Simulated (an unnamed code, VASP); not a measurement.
Si2Ge in VASP and in the unnamed code

```
Si Ge
1.0
     2.84395   -2.46562    0.00000
     2.84395    2.46562    0.00000
    -1.91037    0.00000    7.08441
Si Ge
4 2
Direct
  0.37500 0.37500 0.62500
  0.70833 0.70833 0.95833
  0.29167 0.29167 0.04167
  0.62500 0.62500 0.37500
  0.04167 0.04167 0.29167
  0.95833 0.95833 0.70833
```

Alike in both runs: task relaxation of cell and atoms; functional PBE; k mesh 6 × 6 × 4; occupations gaussian, width 0.1 eV; no spin polarisation.

|  | VASP | unnamed code |
| --- | --- | --- |
| version | VASP 6.6.1 | unnamed code |
| potentials or method | VASP PAW PBE potentials, release 64 (Si, Ge_d) | scalar-relativistic, plane waves, PAW |
| plane-wave cutoff (eV) | 600 | 420 |
| valence electrons in the cell | 44 | 44 |

```tsv
	VASP	unnamed code	unnamed code less VASP
gap on the k mesh at the Fermi level, each at its own relaxed structure (eV)	none	none	-
relaxed volume (Å³/atom)	16.76	16.79	+0.024
relaxed length of the cell vector where the two differ most in proportion (Å)	7.435	7.405	-0.0299
```

A gap of «none» marks a metal or a gap that the smearing closes.

Time and hardware:

|  | VASP | unnamed code |
| --- | --- | --- |
| wall time | not given | 57 s |
| run on | 1 core | 1 thread |
| processor | Intel Xeon 6975P-C (Granite Rapids) | Arm Neoverse V2 |
| launch command | `mpirun -np 1 vasp_std > vasp.out` | `dft run input.yaml --threads 1 --pin off --max-ram 2560MiB --backend cpu --events-out ev --progress --plain --runs-dir out` |

Each time is that of a single run on a host shared with other jobs, which can slow it. The unnamed code's time covers its whole relaxation, of 7 steps. The unnamed code was a development build. These times show the scale of the cost.
